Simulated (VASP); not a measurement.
# MnPt2 (P-3m1) in VASP: settings compared

MnPt2 is run at these levels: PBE, PBE+D3(BJ), r2SCAN; tasks: single point.

Program: VASP 6.6.1. These are calculated values, not measurements. Logs are shortened: lines on timing, memory, paths and dates and some standing lists are left out, and cuts for length are marked.

## 1. The cell of the first run

The structure is trigonal, space group P-3m1 (No. 164). The conventional cell has a = 2.858 Å, b = 2.858 Å, c = 6.533 Å, α = 90.00°, β = 90.00°, γ = 120.00°. Mn (site symmetry -3m) has 6 Pt at 2.64 Å and 6 Mn at 2.86 Å within 3.5 Å. Within 3.5 Å of Pt (site symmetry 3m) lie 3 Mn at 2.64 Å and 9 Pt at 2.86 to 2.91 Å.

## 2. Single point, PBE, collinear spin, ferromagnetic start

The input, INCAR:

```
SYSTEM = MnPt2
PREC     = Accurate       ! precision mode
ENCUT    = 500            ! plane-wave cutoff, eV
EDIFF    = 1E-6           ! SCF threshold, eV
ISMEAR   = 1              ! smearing method
SIGMA    = 0.13605693122994 ! smearing width, eV
LREAL    = .False.        ! projectors in reciprocal space
LASPH    = .True.         ! aspherical terms in the spheres
NELM     = 200            ! most SCF steps
ALGO     = Normal         ! electronic algorithm
ISIF     = 2              ! what is computed and relaxed
LWAVE    = .False.        ! write WAVECAR
LCHARG   = .False.        ! write CHGCAR
ISPIN    = 2              ! spin polarisation
MAGMOM   = 4.21 0.41 0.41 ! initial moments
LORBIT   = 11             ! projections on sites
LMAXMIX  = 4              ! l up to which the mixer works
GGA      = PE             ! functional
NBANDS   = 28             ! bands
GGA_COMPAT= .False.
```

The input, KPOINTS:

```
regular mesh
0
Gamma
  3 3 1
  0 0 0
```

The input, POSCAR:

```
MnPt2
1.0
    2.8584044518      0.0000000000      0.0000000000
   -1.4292022259      2.4754508696      0.0000000000
    0.0000000000      0.0000000000      6.5325040000
Mn Pt
1 2
Direct
    0.0000000000      0.0000000000      0.0000000000
    0.3333333333      0.6666666667      0.6837940000
    0.6666666667      0.3333333333      0.3162060000
```

Potentials or basis: VASP PAW PBE potentials, release 64 (Mn_pv, Pt).

Launch:

```bash
$ cat potpaw_PBE.64/Mn_pv/POTCAR potpaw_PBE.64/Pt/POTCAR > POTCAR
$ mpirun -np 1 vasp_std > vasp.out
```

OUTCAR:

```text
SYSTEM = MnPt2
   PREC = Accurate
   ENCUT = 500
   EDIFF = 1E-6
   ISMEAR = 1
   LREAL = .False.
   LASPH = .True.
   NELM = 200
   ISIF = 2
   ISPIN = 2
   LORBIT = 11
   GGA = PE

 ion  position               nearest neighbor table
   1  0.000  0.000  0.000-   2 2.64   3 2.64   3 2.64   2 2.64   3 2.64   2 2.64
   2  0.333  0.667  0.684-   1 2.64   1 2.64   1 2.64   3 2.91   3 2.91   3 2.91
   3  0.667  0.333  0.316-   1 2.64   1 2.64   1 2.64   2 2.91   2 2.91   2 2.91

  LATTYP: Found a hexagonal cell.
 ALAT       =     2.8584044518
 C/A-ratio  =     2.2853672775

  Lattice vectors:

 A1 = (   2.8584044518,   0.0000000000,   0.0000000000)
 A2 = (  -1.4292022259,   2.4754508696,   0.0000000000)
 A3 = (   0.0000000000,   0.0000000000,   6.5325040000)

Analysis of symmetry for initial positions (statically):
=====================================================================
 Subroutine PRICEL returns:
 Original cell was already a primitive cell.

 Routine SETGRP: Setting up the symmetry group for a
 hexagonal supercell.

 Subroutine GETGRP returns: Found 12 space group operations
 (whereof 12 operations were pure point group operations)
 out of a pool of 24 trial point group operations.

The static configuration has the point symmetry D_3d.

Analysis of symmetry for dynamics (positions and initial velocities):
=====================================================================
 Subroutine PRICEL returns:
 Original cell was already a primitive cell.

 Routine SETGRP: Setting up the symmetry group for a
 hexagonal supercell.

 Subroutine GETGRP returns: Found 12 space group operations
 (whereof 12 operations were pure point group operations)
 out of a pool of 24 trial point group operations.

The dynamic configuration has the point symmetry D_3d.

Analysis of structural, dynamic, and magnetic symmetry:
=====================================================================
 Subroutine PRICEL returns:
 Original cell was already a primitive cell.

 Routine SETGRP: Setting up the symmetry group for a
 hexagonal supercell.

 Subroutine GETGRP returns: Found 12 space group operations
 (whereof 12 operations were pure point group operations)
 out of a pool of 24 trial point group operations.

The overall configuration has the point symmetry D_3d.

 Subroutine INISYM returns: Found 12 space group operations
 (whereof 12 operations are pure point group operations),
 and found     1 'primitive' translations

----------------------------------------------------------------------------------------

                                     Primitive cell

  volume of cell :      46.2230

  direct lattice vectors                    reciprocal lattice vectors
     2.858404452  0.000000000  0.000000000     0.349845523  0.201983407  0.000000000
    -1.429202226  2.475450870  0.000000000     0.000000000  0.403966814  0.000000000
     0.000000000  0.000000000  6.532504000     0.000000000  0.000000000  0.153080656

  length of vectors
     2.858404452  2.858404452  6.532504000     0.403966814  0.403966814  0.153080656

  position of ions in fractional coordinates (direct lattice)
     0.000000000  0.000000000  0.000000000
     0.333333333  0.666666667  0.683794000
     0.666666667  0.333333333  0.316206000

  ion indices of the primitive-cell ions
   primitive index   ion index
                 1           1
                 2           2
                 3           3

----------------------------------------------------------------------------------------

 KPOINTS: regular mesh

Automatic generation of k-mesh.
 Grid dimensions read from file:
 generate k-points for:    3    3    1

 Generating k-lattice:

  Cartesian coordinates                     Fractional coordinates (reciprocal lattice)
     0.116615174  0.067327802  0.000000000     0.333333333  0.000000000  0.000000000
     0.000000000  0.134655605  0.000000000     0.000000000  0.333333333  0.000000000
     0.000000000  0.000000000  0.153080656     0.000000000  0.000000000  1.000000000

  Length of vectors
     0.134655605  0.134655605  0.153080656

  Shift w.r.t. Gamma in fractional coordinates (k-lattice)
     0.000000000  0.000000000  0.000000000

 Subroutine IBZKPT returns following result:
 ===========================================

 Found      3 irreducible k-points:

 Following reciprocal coordinates:
            Coordinates               Weight
  0.000000  0.000000  0.000000      1.000000
  0.333333  0.000000  0.000000      6.000000
  0.333333  0.333333  0.000000      2.000000
   k-points           NKPTS =      3   k-points in BZ     NKDIM =      3   number of bands    NBANDS=     28
   number of dos      NEDOS =    301   number of ions     NIONS =      3
   total plane-waves  NPLWV =  27648
   dimension x,y,z NGX =    24 NGY =   24 NGZ =   48
   dimension x,y,z NGXF=    48 NGYF=   48 NGZF=   96
   ions per type =               1   2
   NGX,Y,Z   is equivalent  to a cutoff of  13.96, 13.96, 12.22 a.u.
   NGXF,Y,Z  is equivalent  to a cutoff of  27.92, 27.92, 24.43 a.u.
 SYSTEM =  MnPt2
   PREC   = accura    normal or accurate (medium, high low for compatibility)
   ISTART =      0    job   : 0-new  1-cont  2-samecut
   ICHARG =      2    charge: 1-file 2-atom 10-const
   ISPIN  =      2    spin polarized calculation?
   LNONCOLLINEAR =      F non collinear calculations
   LSORBIT =      F    spin-orbit coupling
   LASPH  =      T    aspherical Exc in radial PAW
   ENCUT  =  500.0 eV  36.75 Ry    6.06 a.u.   5.21  5.21 11.91*2*pi/ulx,y,z
   NELM   =    200;   NELMIN=  2; NELMDL= -5     # of ELM steps
   EDIFF  = 0.1E-05   stopping-criterion for ELM
   LREAL  =      F    real-space projection
   EDIFFG = 0.1E-04   stopping-criterion for IOM
   NSW    =      0    number of steps for IOM
   IBRION =     -1    ionic relax: 0-MD 1-quasi-New 2-CG
   NFREE  =      0    steps in history (QN), initial steepest desc. (CG)
   ISIF   =      2    stress and relaxation
   ISYM   =      2    0-nonsym 1-usesym 2-fastsym
   POTIM  = 0.5000    time-step for ionic-motion
   TEBEG  =    0.0;   TEEND  =   0.0 temperature during run
   PSTRESS=    0.0 pullay stress
   NELECT =      33.0000    total number of electrons
   NUPDOWN=      -1.0000    fix difference up-down
   EMIN   =  10.00;   EMAX   =-10.00  energy-range for DOS
   EFERMI =   0.00;   METHOD = LEGACY
   ISMEAR =     1;   SIGMA  =   0.14  broadening in eV -4-tet -1-fermi 0-gaus
   EFERMI_NEDOS =   21; number of points for ismear=-14 and -15
   IALGO  =     38    algorithm
   IMIX   =      4    mixing-type and parameters
     AMIX     =   0.40;   BMIX     =  1.00
     AMIX_MAG =   1.60;   BMIX_MAG =  1.00
  volume/ion in A,a.u.               =      15.41       103.98
  Fermi-wavevector in a.u.,A,eV,Ry     =   1.463166  2.764983 29.128095  2.140855
  Thomas-Fermi vector in A             =   2.579293
   LORBIT       =     11    0 simple, 1 ext, 2 COOP (PROOUT), +10 PAW based schemes
   GGA     = PE    functional components
   LHFCALC =     F    Hartree Fock is set to
   AEXX    =    0.0000 exact exchange contribution
   IVDW    =     0    specifies the selected vdW correction
   LEPSILON=     F    determine dielectric tensor
   LRPA    =     F    only Hartree local field effects (RPA)
 spin polarized calculation
 Methfessel and Paxton  Order N= 1 SIGMA  =   0.14
  energy-cutoff  :      500.00
  volume of cell :       46.22
 maximum number of plane-waves:      1179
 NGX is ok and might be reduce to    24

 number of electron      33.0000009 magnetization       3.6575395

 Free energy of the ion-electron system (eV)
  ---------------------------------------------------
  ext. energy  EPLUGINS =         0.00000000
  ---------------------------------------------------
  free energy    TOTEN  =       -21.65585908 eV

  energy without entropy =      -21.66033656  energy(sigma->0) =      -21.65735157

 E-fermi :   9.1429     XC(G=0): -12.8535

 val. band max:        9.0528212059   @ k =   0.3333   0.0000   0.0000
 cond. band min:       9.2348654350   @ k =   0.3333   0.0000   0.0000
 fundamental gap:      0.1820442291
 Fermi energy:         9.1428970656

 spin component 1

 k-point     1 :       0.0000    0.0000    0.0000
  band No.  band energies     occupation
      1     -40.7968      1.00000
      2     -40.7612      1.00000
      3     -40.7612      1.00000
      4       0.3066      1.00000
      5       2.8319      1.00000
      6       3.5353      1.00000
[... 20 lines left out ...]
     27      28.3655      0.00000
     28      28.3657      0.00000

 k-point     2 :       0.3333    0.0000    0.0000
  band No.  band energies     occupation
      1     -40.8575      1.00000
      2     -40.7851      1.00000
      3     -40.7850      1.00000
      4       2.9695      1.00000
      5       3.8224      1.00000
      6       4.2313      1.00000
[... 20 lines left out ...]
     27      22.5509      0.00000
     28      25.3214      0.00000

 k-point     3 :       0.3333    0.3333    0.0000
  band No.  band energies     occupation
      1     -40.8513      1.00000
      2     -40.8513      1.00000
      3     -40.7790      1.00000
      4       4.4586      1.00000
      5       4.4586      1.00000
      6       4.4611      1.00000
[... 20 lines left out ...]
     27      20.1240      0.00000
     28      25.7102      0.00000
 Fermi energy:         9.1428970656

 spin component 2

 k-point     1 :       0.0000    0.0000    0.0000
  band No.  band energies     occupation
      1     -37.2208      1.00000
      2     -36.9923      1.00000
      3     -36.9923      1.00000
      4       0.5115      1.00000
      5       2.8938      1.00000
      6       4.3380      1.00000
[... 20 lines left out ...]
     27      29.0085      0.00000
     28      29.0631      0.00000

 k-point     2 :       0.3333    0.0000    0.0000
  band No.  band energies     occupation
      1     -37.2064      1.00000
      2     -37.1023      1.00000
      3     -37.0193      1.00000
      4       3.1786      1.00000
      5       4.1861      1.00000
      6       4.4423      1.00000
[... 20 lines left out ...]
     27      23.1634      0.00000
     28      25.7761      0.00000

 k-point     3 :       0.3333    0.3333    0.0000
  band No.  band energies     occupation
      1     -37.1992      1.00000
      2     -37.0949      1.00000
      3     -37.0949      1.00000
      4       4.7303      1.00000
      5       4.8300      1.00000
      6       4.8300      1.00000
[... 20 lines left out ...]
     27      20.8820      0.00000
     28      26.0840      0.00000

------------------------ aborting loop because EDIFF is reached ----------------------------------------

  FORCE on cell =-STRESS in cart. coord.  units (eV):
  Direction    XX          YY          ZZ          XY          YZ          ZX
  --------------------------------------------------------------------------------------
  -------------------------------------------------------------------------------------
  Total        1.9084302      1.9084302     -6.6432649     -0.0000000      0.0000000      0.0000000
  in kB       66.1498981     66.1498981   -230.2684698     -0.0000000      0.0000000      0.0000000
  external PRESSURE =     -32.6562246 kB  Pullay stress =       0.0000000 kB

 VOLUME and BASIS-vectors are now :
 -----------------------------------------------------------------------------
  energy-cutoff  :      500.00
  volume of cell :       46.22
      direct lattice vectors                 reciprocal lattice vectors
     2.858404452  0.000000000  0.000000000     0.349845523  0.201983407  0.000000000
    -1.429202226  2.475450870  0.000000000     0.000000000  0.403966814  0.000000000
     0.000000000  0.000000000  6.532504000     0.000000000  0.000000000  0.153080656

 POSITION                                       TOTAL-FORCE (eV/Angst)
 -----------------------------------------------------------------------------------
      0.00000      0.00000      0.00000         0.000000     -0.000000      0.000000
     -0.00000      1.65030      4.46689        -0.000000      0.000000      0.454276
      1.42920      0.82515      2.06562         0.000000     -0.000000     -0.454276
 -----------------------------------------------------------------------------------
    total drift:                                0.000000     -0.000000     -0.000000

  FREE ENERGIE OF THE ION-ELECTRON SYSTEM (eV)
  ---------------------------------------------------
  free  energy   TOTEN  =       -21.6558590754 eV

  energy  without entropy=      -21.6603365610  energy(sigma->0) =      -21.65735157

 total charge

# of ion       s       p       d       tot
------------------------------------------
    1        0.324   6.262   4.939  11.524
    2        0.650   0.558   8.024   9.232
    3        0.650   0.558   8.024   9.232
--------------------------------------------------
tot          1.623   7.378  20.988  29.988

 magnetization (x)

# of ion       s       p       d       tot
------------------------------------------
    1        0.028   0.018   3.408   3.454
    2       -0.033  -0.017   0.071   0.022
    3       -0.033  -0.017   0.071   0.022
--------------------------------------------------
tot         -0.037  -0.016   3.551   3.498
```

Run time: 16 s. Hardware: 1 thread of Intel Xeon (Emerald Rapids), shared host; peak memory 0.19 GiB.

Results:

```yaml
Free_energy: -21.6559 eV
Pressure: -3.3 GPa
Largest_force: 0.454 eV/Å
Net_moment: 3.66 μB per cell
Site_moments: Mn +3.45; Pt +0.02 μB
Valence_electrons_inside_the_program's_atomic_spheres: Mn 11.52; Pt 9.23
```

Forces in eV/Å, atoms in the order of the input:
```
Mn   0.000  0.000  0.000
Pt   0.000  0.000  0.454
Pt   0.000  0.000 -0.454
```

Stress tensor (GPa, compression positive):
```
  6.61   0.00   0.00
  0.00   6.61   0.00
  0.00   0.00 -23.03
```

Caveat: the k points lie up to 0.96 Å⁻¹ apart, too coarse for converged energies, forces and pressures; spin-orbit coupling is left out, which moves the levels of the heavy elements.

## 3. Single point, PBE, collinear spin, ferromagnetic start

The input, INCAR:

```
SYSTEM = MnPt2
  PREC = Accurate
  ENCUT = 500
  EDIFF = 1E-6
  ISMEAR = 1
  SIGMA = 0.016
  LREAL = .FALSE.
  LASPH = .TRUE.
  NELM = 200
  ALGO = Normal
  ISIF = 2
  LWAVE = .FALSE.
  LCHARG = .FALSE.
  ISPIN = 2
  MAGMOM = 4.21 0.41 0.41
  LORBIT = 11
  LMAXMIX = 4
  GGA = PE
  NBANDS = 28
  GGA_COMPAT = .FALSE.
```

The input, KPOINTS:

```
Automatic mesh
0
G
  3 3 1
  0 0 0
```

POSCAR is that of step 2.

Potentials or basis: VASP PAW PBE potentials, release 64 (Mn_pv, Pt).

Launch:

```bash
$ cat potpaw_PBE.64/Mn_pv/POTCAR potpaw_PBE.64/Pt/POTCAR > POTCAR
$ mpirun -np 1 vasp_std > vasp.out
```

Run time: 22 s. Hardware: 1 thread of Intel Xeon 8481C, shared host; peak memory 0.19 GiB.

It converged, with:

```yaml
Free_energy: -21.6632 eV
Pressure: -3.0 GPa
Largest_force: 0.491 eV/Å
Net_moment: 3.67 μB per cell
Site_moments: Mn +3.48; Pt +0.01 μB
Valence_electrons_inside_the_program's_atomic_spheres: Mn 11.52; Pt 9.23
```

Forces in eV/Å, atoms in the order of the input:
```
Mn   0.000  0.000  0.000
Pt   0.000  0.000  0.491
Pt   0.000  0.000 -0.491
```

Stress tensor (GPa, compression positive):
```
  7.28   0.00   0.00
  0.00   7.28   0.00
  0.00   0.00 -23.48
```

Levels at points of the mesh, in eV from the Fermi level:
Spin up:
```tsv
k point	band 16	band 17	band 18	band 19	band 20	band 21
(0.00, 0.00, 0.00)	-1.30	-1.30	-0.57	-0.57	-0.56	-0.56
```
Spin down:
| k point | band 12 | band 13 | band 14 | band 15 | band 16 | band 17 | band 18 | band 19 |
| --- | --- | --- | --- | --- | --- | --- | --- | --- |
| (0.00, 0.00, 0.00) | -2.25 | -1.55 | -1.55 | -0.64 | -0.64 | 0.60 | 1.13 | 1.13 |

Caveat: the k points lie up to 0.96 Å⁻¹ apart, too coarse for converged energies, forces and pressures; spin-orbit coupling is left out, which moves the levels of the heavy elements.

(Part 1 of 3 ends here.)
